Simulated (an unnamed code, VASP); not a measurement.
# One calculation of NaGa3, two programs

INCAR

```
SYSTEM = NaGa3
PREC = Accurate
ENCUT = 520
EDIFF = 1E-6
ISMEAR = 1
SIGMA = 0.1
LREAL = .False.
LASPH = .True.
NELM = 100
ALGO = Normal
ISIF = 2
LWAVE = .False.
LCHARG = .False.
GGA = CA
NBANDS = 31
```

KPOINTS

```
Automatic mesh
0
Gamma
  4 4 4
  0 0 0
```

File POSCAR:

```
NaGa3
1.0
    4.2456200000      0.0009000000      0.0234600000
    0.0009000000      4.2683400000     -0.0636300000
    0.0234600000     -0.0636300000      4.2995000000
Na Ga
1 3
Direct
    0.0016705800      0.0021045058      0.9959477035
    0.9969000000      0.5002300000      0.5100200000
    0.5013800000      0.0047400000      0.5068800000
    0.4916200000      0.4950400000      0.9987700000
```

Input for the unnamed code:

```yaml
crystal:
  lattice:
    - [4.24562, 0.0009, 0.02346]
    - [0.0009, 4.26834, -0.06363]
    - [0.02346, -0.06363, 4.2995]
  atoms:
    - { symbol: Na, position: [0.001670580038078246, 0.002104505768081449, 0.9959477034758296] }
    - { symbol: Ga, position: [0.9969, 0.50023, 0.51002] }
    - { symbol: Ga, position: [0.50138, 0.00474, 0.50688] }
    - { symbol: Ga, position: [0.49162, 0.49504, 0.99877] }
basis:
  ecutwfc: 540.0
  xc_grid: 2
kpoints:
  mp_grid:
    grid: [4, 4, 4]
hamiltonian:
  xc: lda
scf:
  convergence:
    dr2_threshold: 1.0e-09
  occupations:
    method: cold
output:
  forces: true
  stress: true
```

Alike in both runs: task single point; functional LDA; k mesh 4 × 4 × 4; no spin polarisation.

|  | VASP | unnamed code |
| --- | --- | --- |
| version | VASP 6.6.1 | unnamed code |
| potentials or method | VASP PAW LDA potentials, release 64 (Na_pv, Ga_d), cutoff 520 eV | plane waves, PAW |
| occupations | methfessel-paxton of order 1, width 0.1 eV | cold |
| valence electrons in the cell | 46 | 48 |

The unnamed code gave:

| Property | Result |
| --- | --- |
| pressure (GPa) | -2.6 |
| traceless stress, the component that is largest in VASP (GPa) | 0.93 |
| rms of the force components (eV/Å) | 0.095 |

Task: What did VASP give for the same quantities?

Result: Pressure (GPa): -2.5; traceless stress, the component that is largest in VASP (GPa): 0.95; rms of the force components (eV/Å): 0.096.

LDA's correlation is that of Perdew and Zunger in VASP and of Perdew and Wang (1992) in the unnamed code. Atom by atom the forces differ by 0.001 eV/Å (rms over components). VASP's potentials hold 46 valence electrons a cell and the unnamed code's 48, so a difference there can come from the potentials and not from the codes. The unnamed code's warnings: stress scf threshold loose.

The k mesh is coarse, so the values compare programs but aren't converged.
